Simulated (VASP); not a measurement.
# SnO2 (Pnnm) in VASP: single point with LDA

Aim: the single point of SnO2 with LDA.

Program: VASP 6.6.1. These are calculated values, not measurements. Logs are shortened: lines on timing, memory, paths and dates and some standing lists are left out, and cuts for length are marked.

**1. The cell of the first run**

It takes space group Pnnm (No. 58, orthorhombic). Conventional cell: a = 4.568 Å, b = 4.569 Å, c = 3.086 Å, α = 90.00°, β = 90.00°, γ = 90.00°. Within 2.4 Å of Sn (site symmetry 2/m) lie 6 O at 1.82 to 2.10 Å. Within 2.4 Å of O (site symmetry m) lie 3 Sn at 1.82 to 2.10 Å.

**2. Single point, LDA (atoms shifted along a free coordinate)**

Contents of INCAR:

```
SYSTEM = SnO2
PREC = Accurate ; ENCUT = 520
EDIFF = 1E-6 ; ISMEAR = 0
SIGMA = 0.05 ; LREAL = .False.
LASPH = .True. ; NELM = 80
ALGO = Normal ; ISIF = 2
LWAVE = .False. ; LCHARG = .False.
NBANDS = 35
```

Contents of KPOINTS:

```
Automatic mesh
0
Gamma
  6 6 8
  0 0 0
```

Contents of POSCAR:

```
SnO2
1.0
    4.5684689812      0.0000000000      0.0000000000
    0.0000000000      4.5689536805      0.0000000000
    0.0000000000      0.0000000000      3.0863613216
Sn O
2 4
Direct
    0.5000000000      0.5000000000      0.5000000000
    0.0000000000      0.0000000000      0.0000000000
    0.3059920358      0.2542676980      0.0000000000
    0.8059920358      0.2457323020      0.5000000000
    0.1940079642      0.7542676980      0.5000000000
    0.6940079642      0.7457323020      0.0000000000
```

Potentials or basis: VASP PAW LDA potentials, release 64 (Sn_d, O).

Command:

```sh
> cat potpaw_LDA.64/Sn_d/POTCAR potpaw_LDA.64/O/POTCAR > POTCAR
> mpirun -np 1 vasp_std > vasp.out
```

OUTCAR:

```text
SYSTEM = SnO2
   PREC = Accurate
   ENCUT = 520
   EDIFF = 1E-6
   ISMEAR = 0
   LREAL = .False.
   LASPH = .True.
   NELM = 80
   ISIF = 2

 ion  position               nearest neighbor table
   1  0.500  0.500  0.500-   4 1.82   5 1.82   3 2.10   6 2.10   3 2.10   6 2.10   2 3.58   2 3.58
                             2 3.58   2 3.58   2 3.58   2 3.58   2 3.58   2 3.58
   2  0.000  0.000  0.000-   3 1.82   6 1.82   5 2.10   4 2.10   4 2.10   5 2.10   1 3.58   1 3.58
                             1 3.58   1 3.58   1 3.58   1 3.58   1 3.58   1 3.58
   3  0.306  0.254  0.000-   2 1.82   1 2.10   1 2.10
   4  0.806  0.246  0.500-   1 1.82   2 2.10   2 2.10
   5  0.194  0.754  0.500-   1 1.82   2 2.10   2 2.10
   6  0.694  0.746  0.000-   2 1.82   1 2.10   1 2.10

  LATTYP: Found a simple orthorhombic cell.
 ALAT       =     3.0863613216
 B/A-ratio  =     1.4802119730
 C/A-ratio  =     1.4803690185

  Lattice vectors:

 A1 = (   0.0000000000,   0.0000000000,   3.0863613216)
 A2 = (   4.5684689812,   0.0000000000,   0.0000000000)
 A3 = (   0.0000000000,   4.5689536805,   0.0000000000)

Analysis of symmetry for initial positions (statically):
=====================================================================
 Subroutine PRICEL returns:
 Original cell was already a primitive cell.

 Routine SETGRP: Setting up the symmetry group for a
 simple orthorhombic supercell.

 Subroutine GETGRP returns: Found  8 space group operations
 (whereof  4 operations were pure point group operations)
 out of a pool of  8 trial point group operations.

The static configuration has the point symmetry C_2h.
 The point group associated with its full space group is D_2h.

Analysis of symmetry for dynamics (positions and initial velocities):
=====================================================================
 Subroutine PRICEL returns:
 Original cell was already a primitive cell.

 Routine SETGRP: Setting up the symmetry group for a
 simple orthorhombic supercell.

 Subroutine GETGRP returns: Found  8 space group operations
 (whereof  4 operations were pure point group operations)
 out of a pool of  8 trial point group operations.

The dynamic configuration has the point symmetry C_2h.
 The point group associated with its full space group is D_2h.

 Subroutine INISYM returns: Found  8 space group operations
 (whereof  4 operations are pure point group operations),
 and found     1 'primitive' translations

----------------------------------------------------------------------------------------

                                     Primitive cell

  volume of cell :      64.4220

  direct lattice vectors                    reciprocal lattice vectors
     4.568468981  0.000000000  0.000000000     0.218891713  0.000000000  0.000000000
     0.000000000  4.568953680  0.000000000     0.000000000  0.218868492  0.000000000
     0.000000000  0.000000000  3.086361322     0.000000000  0.000000000  0.324006134

  length of vectors
     4.568468981  4.568953680  3.086361322     0.218891713  0.218868492  0.324006134

  position of ions in fractional coordinates (direct lattice)
     0.500000000  0.500000000  0.500000000
     0.000000000  0.000000000  0.000000000
     0.305992036  0.254267698  0.000000000
     0.805992036  0.245732302  0.500000000
     0.194007964  0.754267698  0.500000000
     0.694007964  0.745732302  0.000000000

  ion indices of the primitive-cell ions
   primitive index   ion index
                 1           1
                 2           2
                 3           3
                 4           4
                 5           5
                 6           6

----------------------------------------------------------------------------------------

 KPOINTS: Automatic mesh

Automatic generation of k-mesh.
 Grid dimensions read from file:
 generate k-points for:    6    6    8

 Generating k-lattice:

  Cartesian coordinates                     Fractional coordinates (reciprocal lattice)
     0.036481952  0.000000000  0.000000000     0.166666667  0.000000000  0.000000000
     0.000000000  0.036478082  0.000000000     0.000000000  0.166666667  0.000000000
     0.000000000  0.000000000  0.040500767     0.000000000  0.000000000  0.125000000

  Length of vectors
     0.036481952  0.036478082  0.040500767

  Shift w.r.t. Gamma in fractional coordinates (k-lattice)
     0.000000000  0.000000000  0.000000000

 Subroutine IBZKPT returns following result:
 ===========================================

 Found     80 irreducible k-points:

 Following reciprocal coordinates:
            Coordinates               Weight
  0.000000  0.000000  0.000000      1.000000
  0.166667  0.000000  0.000000      2.000000
  0.333333  0.000000  0.000000      2.000000
  0.500000  0.000000  0.000000      1.000000
  0.000000  0.166667  0.000000      2.000000
  0.166667  0.166667  0.000000      4.000000
[... 16 lines left out ...]
  0.333333  0.166667  0.125000      8.000000
  0.500000  0.166667  0.125000      4.000000
 [... further k-points ...]
   k-points           NKPTS =     80   k-points in BZ     NKDIM =     80   number of bands    NBANDS=     35
   number of dos      NEDOS =    301   number of ions     NIONS =      6
   total plane-waves  NPLWV =  31104
   dimension x,y,z NGX =    36 NGY =   36 NGZ =   24
   dimension x,y,z NGXF=    72 NGYF=   72 NGZF=   48
   ions per type =               2   4
   NGX,Y,Z   is equivalent  to a cutoff of  13.10, 13.10, 12.93 a.u.
   NGXF,Y,Z  is equivalent  to a cutoff of  26.20, 26.20, 25.86 a.u.
 SYSTEM =  SnO2
   PREC   = accura    normal or accurate (medium, high low for compatibility)
   ISTART =      0    job   : 0-new  1-cont  2-samecut
   ICHARG =      2    charge: 1-file 2-atom 10-const
   ISPIN  =      1    spin polarized calculation?
   LNONCOLLINEAR =      F non collinear calculations
   LSORBIT =      F    spin-orbit coupling
   LASPH  =      T    aspherical Exc in radial PAW
   ENCUT  =  520.0 eV  38.22 Ry    6.18 a.u.   8.49  8.50  5.74*2*pi/ulx,y,z
   NELM   =     80;   NELMIN=  2; NELMDL= -5     # of ELM steps
   EDIFF  = 0.1E-05   stopping-criterion for ELM
   LREAL  =      F    real-space projection
   EDIFFG = 0.1E-04   stopping-criterion for IOM
   NSW    =      0    number of steps for IOM
   IBRION =     -1    ionic relax: 0-MD 1-quasi-New 2-CG
   NFREE  =      0    steps in history (QN), initial steepest desc. (CG)
   ISIF   =      2    stress and relaxation
   ISYM   =      2    0-nonsym 1-usesym 2-fastsym
   POTIM  = 0.5000    time-step for ionic-motion
   TEBEG  =    0.0;   TEEND  =   0.0 temperature during run
   PSTRESS=    0.0 pullay stress
   NELECT =      52.0000    total number of electrons
   NUPDOWN=      -1.0000    fix difference up-down
   EMIN   =  10.00;   EMAX   =-10.00  energy-range for DOS
   EFERMI =   0.00;   METHOD = LEGACY
   ISMEAR =     0;   SIGMA  =   0.05  broadening in eV -4-tet -1-fermi 0-gaus
   EFERMI_NEDOS =   21; number of points for ismear=-14 and -15
   IALGO  =     38    algorithm
   IMIX   =      4    mixing-type and parameters
     AMIX     =   0.40;   BMIX     =  1.00
     AMIX_MAG =   1.60;   BMIX_MAG =  1.00
  volume/ion in A,a.u.               =      10.74        72.46
  Fermi-wavevector in a.u.,A,eV,Ry     =   1.524279  2.880470 31.612148  2.323427
  Thomas-Fermi vector in A             =   2.632608
   LORBIT       =      0    0 simple, 1 ext, 2 COOP (PROOUT), +10 PAW based schemes
   GGA     = CA    functional components
   LHFCALC =     F    Hartree Fock is set to
   AEXX    =    0.0000 exact exchange contribution
   IVDW    =     0    specifies the selected vdW correction
   LEPSILON=     F    determine dielectric tensor
   LRPA    =     F    only Hartree local field effects (RPA)
 non-spin polarized calculation
 Gauss-broadening in eV      SIGMA  =   0.05
  energy-cutoff  :      520.00
  volume of cell :       64.42
 maximum number of plane-waves:      1750
 NGX is ok and might be reduce to    36

 number of electron      52.0000035 magnetization

 Free energy of the ion-electron system (eV)
  ---------------------------------------------------
  ext. energy  EPLUGINS =         0.00000000
  ---------------------------------------------------
  free energy    TOTEN  =       -40.20158293 eV

  energy without entropy =      -40.20158293  energy(sigma->0) =      -40.20158293

 E-fermi :   7.2763     XC(G=0): -12.3865

 val. band max:        6.9915672958   @ k =   0.0000   0.0000   0.0000
 cond. band min:       9.2505065554   @ k =   0.0000   0.0000   0.0000
 fundamental gap:      2.2589392596
 Fermi energy:         7.2763050773

 k-point     1 :       0.0000    0.0000    0.0000
  band No.  band energies     occupation
      1     -14.4793      2.00000
      2     -13.7384      2.00000
      3     -12.7661      2.00000
      4     -12.7482      2.00000
      5     -12.6281      2.00000
      6     -12.6196      2.00000
[... 27 lines left out ...]
     34      20.9787      0.00000
     35      21.3878      0.00000

 k-point     2 :       0.1667    0.0000    0.0000
  band No.  band energies     occupation
      1     -14.4295      2.00000
      2     -13.7625      2.00000
      3     -12.7666      2.00000
      4     -12.7469      2.00000
      5     -12.6210      2.00000
      6     -12.6138      2.00000
[... 27 lines left out ...]
     34      20.9468      0.00000
     35      21.2195      0.00000

 k-point     3 :       0.3333    0.0000    0.0000
  band No.  band energies     occupation
      1     -14.2874      2.00000
      2     -13.8771      2.00000
      3     -12.7579      2.00000
      4     -12.7447      2.00000
      5     -12.6051      2.00000
      6     -12.6011      2.00000
[... 27 lines left out ...]
     34      20.6953      0.00000
     35      20.8937      0.00000
[... 723 lines left out ...]
 k-point    23 :       0.3333    0.1667    0.1250
  band No.  band energies     occupation
      1     -14.2588      2.00000
      2     -13.9517      2.00000
      3     -12.7668      2.00000
      4     -12.7273      2.00000
      5     -12.6876      2.00000
      6     -12.6220      2.00000
[... 27 lines left out ...]
     34      19.6463      0.00000
     35      20.5281      0.00000

 k-point    24 :       0.5000    0.1667    0.1250
  band No.  band energies     occupation
      1     -14.1113      2.00000
      2     -14.1113      2.00000
      3     -12.7486      2.00000
      4     -12.7486      2.00000
      5     -12.6507      2.00000
      6     -12.6507      2.00000
[... 27 lines left out ...]
     34      18.9784      0.00000
     35      20.3909      0.00000

 [... further k-points ...]

------------------------ aborting loop because EDIFF is reached ----------------------------------------

  FORCE on cell =-STRESS in cart. coord.  units (eV):
  Direction    XX          YY          ZZ          XY          YZ          ZX
  --------------------------------------------------------------------------------------
  -------------------------------------------------------------------------------------
  Total       19.2521896     12.0521248      7.3061559      0.0000000      0.0000000      0.0000000
  in kB      478.8026101    299.7367540    181.7043467      0.0000000      0.0000000      0.0000000
  external PRESSURE =     320.0812369 kB  Pullay stress =       0.0000000 kB

 VOLUME and BASIS-vectors are now :
 -----------------------------------------------------------------------------
  energy-cutoff  :      520.00
  volume of cell :       64.42
      direct lattice vectors                 reciprocal lattice vectors
     4.568468981  0.000000000  0.000000000     0.218891713  0.000000000  0.000000000
     0.000000000  4.568953680  0.000000000     0.000000000  0.218868492  0.000000000
     0.000000000  0.000000000  3.086361322     0.000000000  0.000000000  0.324006134

 POSITION                                       TOTAL-FORCE (eV/Angst)
 -----------------------------------------------------------------------------------
      2.28423      2.28448      1.54318         0.000000      0.000000      0.000000
      0.00000      0.00000      0.00000         0.000000      0.000000      0.000000
      1.39792      1.16174      0.00000         3.608800      3.375572      0.000000
      3.68215      1.12274      1.54318         3.608800     -3.375572      0.000000
      0.88632      3.44621      1.54318        -3.608800      3.375572     -0.000000
      3.17055      3.40722      0.00000        -3.608800     -3.375572      0.000000
 -----------------------------------------------------------------------------------
    total drift:                                0.000000      0.000000      0.000000

  FREE ENERGIE OF THE ION-ELECTRON SYSTEM (eV)
  ---------------------------------------------------
  free  energy   TOTEN  =       -40.2015829304 eV

  energy  without entropy=      -40.2015829304  energy(sigma->0) =      -40.20158293
```

It took 95 s on 1 thread of Intel Xeon 8481C, shared host; peak memory 0.25 GiB.

Results:

- Free energy: -40.2016 eV
- Pressure: 32.0 GPa
- Largest force: 4.941 eV/Å
- Band gap on the k mesh: 2.26 eV

Forces in eV/Å, atoms in the order of the input:
```
Sn   0.000  0.000  0.000
Sn   0.000  0.000  0.000
O    3.609  3.376  0.000
O    3.609 -3.376  0.000
O   -3.609  3.376  0.000
O   -3.609 -3.376  0.000
```

Stress tensor (GPa, compression positive):
```
47.88  0.00  0.00
 0.00 29.97  0.00
 0.00  0.00 18.17
```

Levels at points of the mesh, in eV from the valence-band top:
```csv
k point,band 24,band 25,band 26,band 27,band 28,band 29
"(0.00, 0.00, 0.00)",-0.71,-0.60,0.00,2.26,6.60,6.67
"(0.50, 0.00, 0.00)",-1.01,-0.39,-0.39,5.71,5.71,8.62
"(0.00, 0.50, 0.00)",-1.00,-0.29,-0.29,5.52,5.52,7.68
"(0.50, 0.50, 0.00)",-1.18,-0.67,-0.67,6.68,6.68,8.37
"(0.00, 0.00, 0.50)",-1.85,-1.09,-1.09,7.03,7.03,9.67
"(0.50, 0.00, 0.50)",-1.36,-0.14,-0.14,7.43,7.43,7.97
"(0.00, 0.50, 0.50)",-0.82,-0.67,-0.67,7.58,7.58,7.94
"(0.50, 0.50, 0.50)",-0.67,-0.59,-0.59,4.58,4.58,9.95
```

Caveat: the cell differs from its parent crystal (atoms shifted along a free coordinate); the stress differs along the axes, from 18 to 48 GPa; spin-orbit coupling is left out, which moves the levels of the heavy elements; forces of over 1 eV/Å act on the atoms, so gaps and moduli don't describe the material at rest.
